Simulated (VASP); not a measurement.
# Si3Ge (P1) in VASP: notebook

Runs on Si3Ge. Level: PBE. Tasks: relaxation of cell and atoms.

All numbers are computed with VASP 6.6.1; they aren't measurements. Logs are shortened: lines on timing, memory, paths and dates and some standing lists are left out, and cuts for length are marked.

## Step 1: The cell of the first run

The typed cell holds 8 atoms: a = 5.478 Å, b = 5.601 Å, c = 5.535 Å, α = 88.46°, β = 91.65°, γ = 87.67°.

## Step 2: Relaxation of cell and atoms, PBE

INCAR reads:

```
PREC = Accurate
ENCUT = 600
EDIFF = 1E-7
ISMEAR = 0
SIGMA = 0.1
LREAL = F
LASPH = T
NELM = 60
ALGO = Normal
ISIF = 3
LWAVE = F
LCHARG = F
GGA = PE
IBRION = 2
NSW = 80
EDIFFG = -0.025
```

KPOINTS reads:

```
regular mesh
0
Gamma
  3 3 3
```

POSCAR reads:

```
Si3Ge
1.0
    3.7922897729      2.3472226427      3.1806678513
   -3.8791411439      2.2700266704      3.3416954615
   -0.1102793585     -4.5202645075      3.1925727732
Si Ge
6 2
Direct
    0.6047824401      0.1257969208      0.6606656855
    0.3776404936      0.3897347037      0.8658571904
    0.8831190759      0.3721078664      0.3811096865
    0.3992608538      0.8627754763      0.3849122835
    0.1404475712      0.6205197890      0.6361514977
    0.5989057720      0.6181877919      0.0978440929
    0.8749776707      0.8607246138      0.8701616620
    0.1208661227      0.1501528383      0.1032979016
```

Potentials or basis: VASP PAW PBE potentials, release 64 (Si, Ge_d).

Run with:

```
> cat potpaw_PBE.64/Si/POTCAR potpaw_PBE.64/Ge_d/POTCAR > POTCAR
> mpirun -np 1 vasp_std > vasp.out
```

OUTCAR:

```text
PREC = Accurate
   ENCUT = 600
   EDIFF = 1E-7
   ISMEAR = 0
   LREAL = F
   LASPH = T
   NELM = 60
   ISIF = 3
   GGA = PE
   IBRION = 2
   NSW = 80
   EDIFFG = -0.025

 ion  position               nearest neighbor table
   1  0.605  0.126  0.661-   2 2.25   7 2.32   4 2.43   3 2.61
   2  0.378  0.390  0.866-   5 2.16   6 2.21   1 2.25   8 2.38
   3  0.883  0.372  0.381-   8 2.39   5 2.46   6 2.52   1 2.61
   4  0.399  0.863  0.385-   6 2.39   1 2.43   5 2.44   8 2.62
   5  0.140  0.621  0.636-   2 2.16   7 2.38   4 2.44   3 2.46
   6  0.599  0.618  0.098-   2 2.21   4 2.39   7 2.43   3 2.52
   7  0.875  0.861  0.870-   1 2.32   5 2.38   6 2.43   8 2.51
   8  0.121  0.150  0.103-   2 2.38   3 2.39   7 2.51   4 2.62

  LATTYP: Found a triclinic cell.
 ALAT       =     7.7675357105
 B/A-ratio  =     0.7125957321
 C/A-ratio  =     1.0288630618
 COS(alpha) =     0.0008701398
 COS(beta)  =     0.5260068748
 COS(gamma) =     0.6931681251

  Lattice vectors:

 A1 = (   3.7688617854,  -6.7902911779,  -0.1491226883)
 A2 = (  -0.1102793585,  -4.5202645075,   3.1925727732)
 A3 = (   0.0868513710,  -4.6172493131,  -6.5223633128)

Analysis of symmetry for initial positions (statically):
=====================================================================
 Subroutine PRICEL returns:
 Original cell was already a primitive cell.

 Routine SETGRP: Setting up the symmetry group for a
 triclinic supercell.

 Subroutine GETGRP returns: Found  1 space group operations
 (whereof  1 operations were pure point group operations)
 out of a pool of  2 trial point group operations.

The static configuration has the point symmetry C_1 .

Analysis of symmetry for dynamics (positions and initial velocities):
=====================================================================
 Subroutine PRICEL returns:
 Original cell was already a primitive cell.

 Routine SETGRP: Setting up the symmetry group for a
 triclinic supercell.

 Subroutine GETGRP returns: Found  1 space group operations
 (whereof  1 operations were pure point group operations)
 out of a pool of  2 trial point group operations.

The dynamic configuration has the point symmetry C_1 .

 Subroutine INISYM returns: Found  1 space group operations
 (whereof  1 operations are pure point group operations),
 and found     1 'primitive' translations

----------------------------------------------------------------------------------------

[... 95 lines left out ...]
   EDIFFG = -.3E-01   stopping-criterion for IOM
   NSW    =     80    number of steps for IOM
   IBRION =      2    ionic relax: 0-MD 1-quasi-New 2-CG
   NFREE  =      1    steps in history (QN), initial steepest desc. (CG)
   ISIF   =      3    stress and relaxation
   ISYM   =      2    0-nonsym 1-usesym 2-fastsym
   POTIM  = 0.5000    time-step for ionic-motion
   TEBEG  =    0.0;   TEEND  =   0.0 temperature during run
   PSTRESS=    0.0 pullay stress
   NELECT =      52.0000    total number of electrons
   NUPDOWN=      -1.0000    fix difference up-down
   EMIN   =  10.00;   EMAX   =-10.00  energy-range for DOS
   EFERMI =   0.00;   METHOD = LEGACY
   ISMEAR =     0;   SIGMA  =   0.10  broadening in eV -4-tet -1-fermi 0-gaus
   EFERMI_NEDOS =   21; number of points for ismear=-14 and -15
   IALGO  =     38    algorithm
   IMIX   =      4    mixing-type and parameters
     AMIX     =   0.40;   BMIX     =  1.00
     AMIX_MAG =   1.60;   BMIX_MAG =  1.00
  volume/ion in A,a.u.               =      21.19       143.01
  Fermi-wavevector in a.u.,A,eV,Ry     =   1.104041  2.086335 16.584237  1.218907
  Thomas-Fermi vector in A             =   2.240508
   LORBIT       =      0    0 simple, 1 ext, 2 COOP (PROOUT), +10 PAW based schemes
   GGA     = PE    functional components
   LHFCALC =     F    Hartree Fock is set to
   AEXX    =    0.0000 exact exchange contribution
   IVDW    =     0    specifies the selected vdW correction
   LEPSILON=     F    determine dielectric tensor
   LRPA    =     F    only Hartree local field effects (RPA)
 conjugate gradient relaxation of ions
 non-spin polarized calculation
 Gauss-broadening in eV      SIGMA  =   0.10
  energy-cutoff  :      600.00
  volume of cell :      169.54
 maximum number of plane-waves:      5675
 NGX is ok and might be reduce to    48

--------------------------------------- Ionic step        1  -------------------------------------------

 number of electron      52.0000001 magnetization

 Free energy of the ion-electron system (eV)
  ---------------------------------------------------
  ext. energy  EPLUGINS =         0.00000000
  ---------------------------------------------------
  free energy    TOTEN  =       -39.96791757 eV

  energy without entropy =      -39.96386116  energy(sigma->0) =      -39.96588937

------------------------ aborting loop because EDIFF is reached ----------------------------------------

  FORCE on cell =-STRESS in cart. coord.  units (eV):
  Direction    XX          YY          ZZ          XY          YZ          ZX
  --------------------------------------------------------------------------------------
  -------------------------------------------------------------------------------------
  Total        5.6840897     -1.4143189      0.3150510     -1.1489552     -1.9944438      1.6125542
  in kB       53.7154921    -13.3655238      2.9772783    -10.8577974    -18.8477900     15.2388766
  external PRESSURE =      14.4424156 kB  Pullay stress =       0.0000000 kB
[... 107 lines left out ...]
  FREE ENERGIE OF THE ION-ELECTRON SYSTEM (eV)
  ---------------------------------------------------
  free  energy   TOTEN  =       -41.0835400233 eV

  energy  without entropy=      -41.0794207193  energy(sigma->0) =      -41.08148037

[... ionic steps 4 to 11 ...]

--------------------------------------- Ionic step       12  -------------------------------------------

 number of electron      51.9999993 magnetization

------------------------ aborting loop because EDIFF is reached ----------------------------------------
[... 79 lines left out ...]
--------------------------------------- Ionic step       14  -------------------------------------------

 number of electron      51.9999992 magnetization

 Free energy of the ion-electron system (eV)
  ---------------------------------------------------
  ext. energy  EPLUGINS =         0.00000000
  ---------------------------------------------------
  free energy    TOTEN  =       -41.35730117 eV

  energy without entropy =      -41.35724947  energy(sigma->0) =      -41.35727532

 E-fermi :   5.5818     XC(G=0):  -9.4467

 val. band max:        5.3612302768   @ k =   0.0000   0.0000   0.0000
 cond. band min:       5.7943508463   @ k =   0.0000   0.0000   0.0000
 fundamental gap:      0.4331205695
 Fermi energy:         5.5818180639

 k-point     1 :       0.0000    0.0000    0.0000
  band No.  band energies     occupation
      1     -18.9634      2.00000
      2     -18.8797      2.00000
      3     -18.8797      2.00000
      4     -18.8406      2.00000
      5     -18.8404      2.00000
      6     -18.8251      2.00000
[... 500 lines left out ...]
  FREE ENERGIE OF THE ION-ELECTRON SYSTEM (eV)
  ---------------------------------------------------
  free  energy   TOTEN  =       -41.3573011654 eV

  energy  without entropy=      -41.3572494696  energy(sigma->0) =      -41.35727532

 reached required accuracy - stopping structural energy minimisation
```

OSZICAR:

```text
N       E                     dE             d eps       ncg     rms          rms(c)
DAV:   1     0.412643901487E+03    0.41264E+03   -0.25556E+04  1073   0.294E+03
DAV:   2     0.299906954816E+02   -0.38265E+03   -0.37226E+03   868   0.754E+02
DAV:   3    -0.370843569112E+02   -0.67075E+02   -0.66381E+02  1046   0.175E+02
DAV:   4    -0.405220724779E+02   -0.34377E+01   -0.34240E+01  1066   0.469E+01
[... 138 lines left out ...]
DAV:   4    -0.413573167620E+02    0.47607E-04   -0.25169E-04  1162   0.206E-01    0.306E-02
DAV:   5    -0.413573027728E+02    0.13989E-04   -0.18741E-05  1128   0.876E-02    0.109E-02
DAV:   6    -0.413573014435E+02    0.13293E-05   -0.50274E-06  1177   0.599E-02    0.418E-03
DAV:   7    -0.413573011589E+02    0.28456E-06   -0.15449E-06   952   0.246E-02    0.122E-03
DAV:   8    -0.413573011654E+02   -0.65202E-08   -0.43608E-07   938   0.214E-02
  14 F= -.41357301E+02 E0= -.41357275E+02  d E =-.294579E-03
```

CONTCAR:

```text
Si3Ge
   1.00000000000000
     3.9135112885660712    2.2612518557980303    3.1937912061813920
    -3.9139930345947542    2.2606444501026397    3.1931674094205058
    -0.0012260830946531   -4.5217239825769804    3.1926380459631467
  Si              Ge
     6     2
Direct
     0.6224101486338020    0.1277828155627808    0.6219511815973912
     0.3783323118688693    0.3777715556332496    0.8717235261277468
     0.8717222486507696    0.3780451150585220    0.3778952610298244
     0.3776065471142815    0.8720971273965971    0.3778629792293232
     0.1281703740385036    0.6219144100933733    0.6222231374909485
     0.6218088403465050    0.6223967249167296    0.1281746179364573
     0.8719060524677127    0.8714593067668771    0.8717987586062517
     0.1280434768795566    0.1285329447718743    0.1283705380820515

  0.00000000E+00  0.00000000E+00  0.00000000E+00
  0.00000000E+00  0.00000000E+00  0.00000000E+00
  0.00000000E+00  0.00000000E+00  0.00000000E+00
  0.00000000E+00  0.00000000E+00  0.00000000E+00
  0.00000000E+00  0.00000000E+00  0.00000000E+00
  0.00000000E+00  0.00000000E+00  0.00000000E+00
  0.00000000E+00  0.00000000E+00  0.00000000E+00
  0.00000000E+00  0.00000000E+00  0.00000000E+00
```

Wall time 15 min (1 thread of Intel Xeon 6975P-C (Granite Rapids), shared host); peak memory 0.37 GiB.

What came out:

```
Free energy                  : -41.3573 eV
Energy gained by relaxing    : 173.7 meV/atom
Ionic steps                  : 14
Pressure after relaxing      : -0.1 GPa
Largest force after relaxing : 0.025 eV/Å
Band gap on the k mesh       : 0.43 eV
```

Forces on the atoms (eV/Å):
```
Si  -0.009 -0.001 -0.004
Si  -0.004 -0.020  0.000
Si  -0.003 -0.003  0.009
Si   0.004 -0.012  0.007
Si   0.003  0.013 -0.007
Si   0.011  0.005 -0.009
Ge  -0.005 -0.006  0.007
Ge   0.004  0.024 -0.003
```

Stress tensor (GPa, compression positive):
```
-0.02 -0.01  0.00
-0.01 -0.14 -0.03
 0.00 -0.03 -0.11
```

The path:
```tsv
step	energy change (eV)	largest force (eV/Å)	pressure (GPa)	volume (Å³)
1	0.0000	3.2847	1.44	169.54
2	-1.1154	1.4763	-2.03	174.14
3	-1.1156	1.4721	-2.04	174.19
4	-1.3394	0.5564	0.51	168.31
5	-1.3497	0.5714	-0.01	169.29
6	-1.3763	0.2165	0.10	169.05
7	-1.3780	0.1675	0.14	168.97
8	-1.3820	0.1105	-0.04	169.37
9	-1.3820	0.1069	-0.04	169.35
10	-1.3843	0.0863	-0.05	169.38
11	-1.3854	0.1489	-0.06	169.41
12	-1.3873	0.1043	0.01	169.27
13	-1.3891	0.0404	0.17	168.95
14	-1.3894	0.0246	-0.09	169.53
```

Final structure:
```
Si Ge
1.0
     3.91351    2.26125    3.19379
    -3.91399    2.26064    3.19317
    -0.00123   -4.52172    3.19264
Si Ge
6 2
Cartesian
  1.9349 -1.1160 4.3815
  0.0009 -2.2322 5.1977
  1.9314 1.1171 5.1977
  -1.9361 1.1168 5.1971
  -1.9333 -1.1178 4.3818
  -0.0028 2.2335 4.3826
  0.0003 -0.0004 8.3507
  -0.0021 -0.0003 1.2292
```

A k mesh can miss the band edges.

(Continued in part 2 of 2.)
